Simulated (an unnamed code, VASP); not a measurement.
Two plane-wave programs on Bi

```xyz
1
Lattice="-2.0409 1.9814 2.0409 1.9220 -1.9814 1.9220 2.0409 1.9814 -2.0409" Properties=species:S:1:pos:R:3 pbc="T T T"
Bi    0.0000    0.0000    0.0000
```

Change from the starting cell: strain -0.0600 x Voigt [0, 0, 0, 0, 1, 0], atoms carried along.

Alike in both runs: task single point; functional PBEsol; k mesh 18 × 18 × 18; occupations gaussian, width 0.15 eV; no spin polarisation.

|  | VASP | unnamed code |
| --- | --- | --- |
| version | VASP 6.6.1 | unnamed code |
| potentials or method | VASP PAW PBE potentials, release 64 (Bi_d) | scalar-relativistic, plane waves, PAW |
| plane-wave cutoff (eV) | 520 | 420 |
| valence electrons in the cell | 15 | 15 |

VASP gave:

```
gap on the k mesh at the Fermi level (eV)                     : none
pressure (GPa)                                                : -1.8
traceless stress, the component that is largest in VASP (GPa) : 1.37
```

Q: Estimate the unnamed code's values.

A: gap on the k mesh at the Fermi level (eV): none; pressure (GPa): -1.8; traceless stress, the component that is largest in VASP (GPa): 1.36.

VASP's potentials were made for PBE, not for PBEsol. A gap of «none» marks a metal or a gap that the smearing closes. The functional is the same, so the differences come from potentials, cutoffs and numerics.

Spin-orbit coupling is off throughout.
